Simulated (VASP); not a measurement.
# Cu in VASP: further runs

Aim: see how the results for Cu move with the level of theory and the settings. Levels: PBEsol, PBE. Tasks: single point.

All numbers are computed with VASP 6.6.1; they aren't measurements. Logs are shortened: lines on timing, memory, paths and dates and some standing lists are left out, and cuts for length are marked.

### 1 The cell of the first run

The cell holds a slab with vacuum, 7 atoms: a = 2.520 Å, b = 2.520 Å, c = 28.343 Å, α = 90.00°, β = 90.00°, γ = 60.00°.

### 2 Single point, PBEsol

Contents of INCAR:

```
PREC = Accurate
ENCUT = 520
EDIFF = 1E-6
ISMEAR = 1
SIGMA = 0.1
LREAL = False
LASPH = True
NELM = 60
ALGO = Normal
ISIF = 2
LWAVE = False
LCHARG = False
LDIPOL = True
IDIPOL = 3
DIPOL = 0.5 0.5 0.500
GGA = PS
NBANDS = 48
```

Contents of KPOINTS:

```
regular mesh
0
Gamma
  15 15 1
```

Contents of POSCAR:

```
Cu
1.0
    2.5195283580      0.0000000000      0.0000000000
    1.2597641790      2.1819755640      0.0000000000
    0.0000000000      0.0000000000     28.3431177410
Cu
7
Direct
    0.0000000000      0.0000000000      0.2822554693
    0.3333333333      0.3333333333      0.3548369796
    0.6666666667      0.6666666667      0.4274184898
    0.0000000000      0.0000000000      0.5000000000
    0.3333333333      0.3333333333      0.5725815102
    0.6666666667      0.6666666667      0.6451630204
    0.0000000000      0.0000000000      0.7177445307
```

Potentials or basis: VASP PAW PBE potentials, release 64 (Cu).

Started as:

```console
$ cat potpaw_PBE.64/Cu/POTCAR > POTCAR
$ mpirun -np 1 vasp_std > vasp.out
```

OUTCAR:

```text
PREC = Accurate
   ENCUT = 520
   EDIFF = 1E-6
   ISMEAR = 1
   LREAL = False
   LASPH = True
   NELM = 60
   ISIF = 2
   GGA = PS

 ion  position               nearest neighbor table
   1  0.000  0.000  0.282-   2 2.52   2 2.52   2 2.52
   2  0.333  0.333  0.355-   3 2.52   3 2.52   3 2.52   1 2.52   1 2.52   1 2.52
   3  0.667  0.667  0.427-   2 2.52   4 2.52   2 2.52   4 2.52   4 2.52   2 2.52
   4  0.000  0.000  0.500-   3 2.52   5 2.52   3 2.52   5 2.52   5 2.52   3 2.52
   5  0.333  0.333  0.573-   6 2.52   4 2.52   6 2.52   4 2.52   4 2.52   6 2.52
   6  0.667  0.667  0.645-   5 2.52   5 2.52   5 2.52   7 2.52   7 2.52   7 2.52
   7  0.000  0.000  0.718-   6 2.52   6 2.52   6 2.52

  LATTYP: Found a hexagonal cell.
 ALAT       =     2.5195283584
 C/A-ratio  =    11.2493743708

  Lattice vectors:

 A1 = (  -1.2597641790,  -2.1819755640,   0.0000000000)
 A2 = (   2.5195283580,   0.0000000000,   0.0000000000)
 A3 = (   0.0000000000,   0.0000000000,  28.3431177410)

Analysis of symmetry for initial positions (statically):
=====================================================================
 Subroutine PRICEL returns:
 Original cell was already a primitive cell.

 Routine SETGRP: Setting up the symmetry group for a
 hexagonal supercell.

 Subroutine GETGRP returns: Found 12 space group operations
 (whereof 12 operations were pure point group operations)
 out of a pool of 24 trial point group operations.

The static configuration has the point symmetry D_3d.

Analysis of symmetry for dynamics (positions and initial velocities):
=====================================================================
 Subroutine PRICEL returns:
 Original cell was already a primitive cell.

 Routine SETGRP: Setting up the symmetry group for a
 hexagonal supercell.

 Subroutine GETGRP returns: Found 12 space group operations
 (whereof 12 operations were pure point group operations)
 out of a pool of 24 trial point group operations.

The dynamic configuration has the point symmetry D_3d.

 Subroutine INISYM returns: Found 12 space group operations
 (whereof 12 operations are pure point group operations),
 and found     1 'primitive' translations

----------------------------------------------------------------------------------------

                                     Primitive cell

  volume of cell :     155.8177

  direct lattice vectors                    reciprocal lattice vectors
     2.519528358  0.000000000  0.000000000     0.396899680 -0.229150137  0.000000000
     1.259764179  2.181975564  0.000000000     0.000000000  0.458300275  0.000000000
     0.000000000  0.000000000 28.343117741     0.000000000  0.000000000  0.035281934

  length of vectors
     2.519528358  2.519528358 28.343117741     0.458300275  0.458300275  0.035281934

  position of ions in fractional coordinates (direct lattice)
     0.000000000  0.000000000  0.282255469
     0.333333333  0.333333333  0.354836980
     0.666666667  0.666666667  0.427418490
     0.000000000  0.000000000  0.500000000
     0.333333333  0.333333333  0.572581510
     0.666666667  0.666666667  0.645163020
     0.000000000  0.000000000  0.717744531

  ion indices of the primitive-cell ions
   primitive index   ion index
                 1           1
                 2           2
                 3           3
                 4           4
                 5           5
                 6           6
                 7           7

----------------------------------------------------------------------------------------

 KPOINTS: regular mesh

Automatic generation of k-mesh.
 Grid dimensions read from file:
 generate k-points for:   15   15    1

 Generating k-lattice:

  Cartesian coordinates                     Fractional coordinates (reciprocal lattice)
     0.026459979 -0.015276676  0.000000000     0.066666667  0.000000000  0.000000000
     0.000000000  0.030553352  0.000000000     0.000000000  0.066666667  0.000000000
     0.000000000  0.000000000  0.035281934     0.000000000  0.000000000  1.000000000

  Length of vectors
     0.030553352  0.030553352  0.035281934

  Shift w.r.t. Gamma in fractional coordinates (k-lattice)
     0.000000000  0.000000000  0.000000000

 Subroutine IBZKPT returns following result:
 ===========================================

 Found     27 irreducible k-points:

 Following reciprocal coordinates:
            Coordinates               Weight
  0.000000  0.000000  0.000000      1.000000
  0.066667  0.000000  0.000000      6.000000
  0.133333  0.000000  0.000000      6.000000
  0.200000  0.000000  0.000000      6.000000
  0.266667  0.000000  0.000000      6.000000
  0.333333  0.000000  0.000000      6.000000
[... 16 lines left out ...]
 -0.466667  0.200000  0.000000     12.000000
 -0.400000  0.200000  0.000000      6.000000
 [... further k-points ...]
   k-points           NKPTS =     27   k-points in BZ     NKDIM =     27   number of bands    NBANDS=     48
   number of dos      NEDOS =    301   number of ions     NIONS =      7
   total plane-waves  NPLWV =  86400
   dimension x,y,z NGX =    20 NGY =   20 NGZ =  216
   dimension x,y,z NGXF=    40 NGYF=   40 NGZF=  432
   ions per type =               7
   NGX,Y,Z   is equivalent  to a cutoff of  13.20, 13.20, 12.67 a.u.
   NGXF,Y,Z  is equivalent  to a cutoff of  26.39, 26.39, 25.34 a.u.
 SYSTEM =  unknown system
   PREC   = accura    normal or accurate (medium, high low for compatibility)
   ISTART =      0    job   : 0-new  1-cont  2-samecut
   ICHARG =      2    charge: 1-file 2-atom 10-const
   ISPIN  =      1    spin polarized calculation?
   LNONCOLLINEAR =      F non collinear calculations
   LSORBIT =      F    spin-orbit coupling
   LASPH  =      T    aspherical Exc in radial PAW
   ENCUT  =  520.0 eV  38.22 Ry    6.18 a.u.   4.68  4.68 52.70*2*pi/ulx,y,z
   NELM   =     60;   NELMIN=  2; NELMDL= -5     # of ELM steps
   EDIFF  = 0.1E-05   stopping-criterion for ELM
   LREAL  =      F    real-space projection
   EDIFFG = 0.1E-04   stopping-criterion for IOM
   NSW    =      0    number of steps for IOM
   IBRION =     -1    ionic relax: 0-MD 1-quasi-New 2-CG
   NFREE  =      0    steps in history (QN), initial steepest desc. (CG)
   ISIF   =      2    stress and relaxation
   ISYM   =      2    0-nonsym 1-usesym 2-fastsym
   POTIM  = 0.5000    time-step for ionic-motion
   TEBEG  =    0.0;   TEEND  =   0.0 temperature during run
   PSTRESS=    0.0 pullay stress
   NELECT =      77.0000    total number of electrons
   NUPDOWN=      -1.0000    fix difference up-down
   EMIN   =  10.00;   EMAX   =-10.00  energy-range for DOS
   EFERMI =   0.00;   METHOD = LEGACY
   ISMEAR =     1;   SIGMA  =   0.10  broadening in eV -4-tet -1-fermi 0-gaus
   EFERMI_NEDOS =   21; number of points for ismear=-14 and -15
   IALGO  =     38    algorithm
   IMIX   =      4    mixing-type and parameters
     AMIX     =   0.40;   BMIX     =  1.00
     AMIX_MAG =   1.60;   BMIX_MAG =  1.00
  volume/ion in A,a.u.               =      22.26       150.22
  Fermi-wavevector in a.u.,A,eV,Ry     =   1.294294  2.445860 22.792426  1.675196
  Thomas-Fermi vector in A             =   2.425886
   LORBIT       =      0    0 simple, 1 ext, 2 COOP (PROOUT), +10 PAW based schemes
   GGA     = PS    functional components
   LHFCALC =     F    Hartree Fock is set to
   AEXX    =    0.0000 exact exchange contribution
   IVDW    =     0    specifies the selected vdW correction
   LEPSILON=     F    determine dielectric tensor
   LRPA    =     F    only Hartree local field effects (RPA)
 non-spin polarized calculation
 Methfessel and Paxton  Order N= 1 SIGMA  =   0.10
  energy-cutoff  :      520.00
  volume of cell :      155.82
 maximum number of plane-waves:      4233
   NGX =  9   NGY =  9   NGZ =105

 dipolmoment           0.000000      0.000000      0.000000 electrons x Angstroem

 number of electron      77.0000021 magnetization

 dipolmoment           0.000000      0.000000     -0.000000 electrons x Angstroem

 Free energy of the ion-electron system (eV)
  ---------------------------------------------------
  ext. energy  EPLUGINS =         0.00000000
  ---------------------------------------------------
  free energy    TOTEN  =       -29.07917654 eV

  energy without entropy =      -29.07943117  energy(sigma->0) =      -29.07926142

 E-fermi :   1.7066     XC(G=0):  -7.3458

 val. band max:        1.6741803038   @ k =   0.2667   0.1333   0.0000
 cond. band min:       1.7604370571   @ k =  -0.4667   0.1333   0.0000
 fundamental gap:      0.0862567533
 Fermi energy:         1.7066034293

 k-point     1 :       0.0000    0.0000    0.0000
  band No.  band energies     occupation
      1      -7.9835      2.00000
      2      -7.4527      2.00000
      3      -6.6439      2.00000
      4      -5.6469      2.00000
      5      -4.6269      2.00000
      6      -3.9463      2.00000
[... 40 lines left out ...]
     47       7.7013      0.00000
     48       8.1203      0.00000

 k-point     2 :       0.0667    0.0000    0.0000
  band No.  band energies     occupation
      1      -7.8358      2.00000
      2      -7.3077      2.00000
      3      -6.5035      2.00000
      4      -5.5131      2.00000
      5      -4.5030      2.00000
      6      -3.8357      2.00000
[... 40 lines left out ...]
     47       7.8351      0.00000
     48       8.2390      0.00000

 k-point     3 :       0.1333    0.0000    0.0000
  band No.  band energies     occupation
      1      -7.3997      2.00000
      2      -6.8808      2.00000
      3      -6.0930      2.00000
      4      -5.1276      2.00000
      5      -4.1543      2.00000
      6      -3.5290      2.00000
[... 1060 lines left out ...]
     47       9.3338      0.00000
     48       9.6218      0.00000

 k-point    24 :      -0.4000    0.2000    0.0000
  band No.  band energies     occupation
      1      -3.1493      2.00000
      2      -3.1019      2.00000
      3      -2.9266      2.00000
      4      -2.9205      2.00000
      5      -2.7773      2.00000
      6      -2.7307      2.00000
[... 40 lines left out ...]
     47       9.0072      0.00000
     48       9.4149      0.00000

 [... further k-points ...]

------------------------ aborting loop because EDIFF is reached ----------------------------------------

 vacuum level on the upper side and lower side of the slab       (xc-potential included)        -0.159        -0.159

  FORCE on cell =-STRESS in cart. coord.  units (eV):
  Direction    XX          YY          ZZ          XY          YZ          ZX
  --------------------------------------------------------------------------------------
  -------------------------------------------------------------------------------------
  Total       -1.3988431     -1.3988431      0.1083438      0.0000000      0.0000000      0.0000000
  in kB      -14.3834418    -14.3834418      1.1140326      0.0000000      0.0000000      0.0000000
  external PRESSURE =      -9.2176170 kB  Pullay stress =       0.0000000 kB

 VOLUME and BASIS-vectors are now :
 -----------------------------------------------------------------------------
  energy-cutoff  :      520.00
  volume of cell :      155.82
      direct lattice vectors                 reciprocal lattice vectors
     2.519528358  0.000000000  0.000000000     0.396899680 -0.229150137  0.000000000
     1.259764179  2.181975564  0.000000000     0.000000000  0.458300275  0.000000000
     0.000000000  0.000000000 28.343117741     0.000000000  0.000000000  0.035281934

 POSITION                                       TOTAL-FORCE (eV/Angst)
 -----------------------------------------------------------------------------------
      0.00000      0.00000      8.00000         0.000000     -0.000000      0.047790
      1.25976      0.72733     10.05719         0.000000      0.000000     -0.075955
      2.51953      1.45465     12.11437        -0.000000      0.000000     -0.028326
      0.00000      0.00000     14.17156         0.000000     -0.000000      0.000000
      1.25976      0.72733     16.22875        -0.000000     -0.000000      0.028326
      2.51953      1.45465     18.28593         0.000000     -0.000000      0.075955
      0.00000      0.00000     20.34312         0.000000     -0.000000     -0.047790
 -----------------------------------------------------------------------------------
    total drift:                                0.000000      0.000000     -0.000000

  FREE ENERGIE OF THE ION-ELECTRON SYSTEM (eV)
  ---------------------------------------------------
  free  energy   TOTEN  =       -29.0791765398 eV

  energy  without entropy=      -29.0794311694  energy(sigma->0) =      -29.07926142

 vacuum level on the upper side and lower side of the slab         6.546         6.546
```

Wall time 5.6 min (1 thread of Intel Xeon Platinum 8259CL at 2.50GHz (Skylake/Cascade Lake), shared host); peak memory 0.36 GiB.

What came out:

```yaml
Free_energy: -29.0792 eV
Largest_force: 0.076 eV/Å
Band_gap_on_the_k_mesh: zero (an odd number of electrons rules out a gap without spin polarisation)
```

Forces in eV/Å, atoms in the order of the input:
```
Cu   0.000  0.000  0.048
Cu   0.000  0.000 -0.076
Cu   0.000  0.000 -0.028
Cu   0.000  0.000  0.000
Cu   0.000  0.000  0.028
Cu   0.000  0.000  0.076
Cu   0.000  0.000 -0.048
```

Levels at points of the mesh, in eV from the Fermi level:
```tsv
k point	band 35	band 36	band 37	band 38	band 39	band 40	band 41	band 42	band 43	band 44
(0.00, 0.00, 0.00)	-2.14	-1.96	-1.96	-1.75	-1.75	-1.73	-1.73	-0.90	-0.58	4.25
```

Caveat: the PAW data sets were made with another functional, which shifts forces and pressure a little.

### 3 Single point, PBEsol

This run uses another cell than the first one.

Contents of INCAR:

```
SYSTEM = Cu
ALGO = Normal
DIPOL = 0.5 0.5 0.500
EDIFF = 1E-6
ENCUT = 520
GGA = PS
IDIPOL = 3
ISIF = 2
ISMEAR = 1
LASPH = .True.
LCHARG = .False.
LDIPOL = .True.
LREAL = .False.
LWAVE = .False.
NBANDS = 48
NELM = 60
PREC = Accurate
SIGMA = 0.1
```

Contents of KPOINTS:

```
k-points
0
Gamma
  15 15 1
  0 0 0
```

Contents of POSCAR:

```
Cu
1.0
    2.5526554801      0.0000000000      0.0000000000
    1.2763277401      2.2106644929      0.0000000000
    0.0000000000      0.0000000000     28.5054068310
Cu
7
Direct
    0.0000000000      0.0000000000      0.2864134766
    0.3333333333      0.3333333333      0.3570688288
    0.6666666667      0.6666666667      0.4284569639
    0.0000000000      0.0000000000      0.5000000034
    0.3333333333      0.3333333333      0.5715430442
    0.6666666667      0.6666666667      0.6429311738
    0.0000000000      0.0000000000      0.7135865093
```

Potentials or basis: VASP PAW PBE potentials, release 64 (Cu).

Started as:

```console
$ cat potpaw_PBE.64/Cu/POTCAR > POTCAR
$ mpirun -np 1 vasp_std > vasp.out
```

It took 5.3 min on 1 thread of Intel Xeon Platinum 8259CL at 2.50GHz (Skylake/Cascade Lake), shared host; peak memory 0.36 GiB.

The run converged. Its results:

```yaml
Free_energy: -29.0191 eV
Largest_force: 0.035 eV/Å
Band_gap_on_the_k_mesh: zero (an odd number of electrons rules out a gap without spin polarisation)
```

Forces on the atoms (eV/Å):
```
Cu   0.000  0.000 -0.035
Cu   0.000  0.000  0.008
Cu   0.000  0.000  0.004
Cu   0.000  0.000  0.000
Cu   0.000  0.000 -0.004
Cu   0.000  0.000 -0.008
Cu   0.000  0.000  0.035
```

Levels at points of the mesh, in eV from the Fermi level:
| k point | band 35 | band 36 | band 37 | band 38 | band 39 | band 40 | band 41 | band 42 | band 43 | band 44 |
| --- | --- | --- | --- | --- | --- | --- | --- | --- | --- | --- |
| (0.00, 0.00, 0.00) | -2.17 | -1.96 | -1.96 | -1.77 | -1.77 | -1.73 | -1.73 | -0.81 | -0.43 | 4.27 |

Caveat: the PAW data sets were made with another functional, which shifts forces and pressure a little.

(Part 1 of 2 ends here.)

The gap in the log of VASP goes by the Fermi energy; the results here count the filled bands.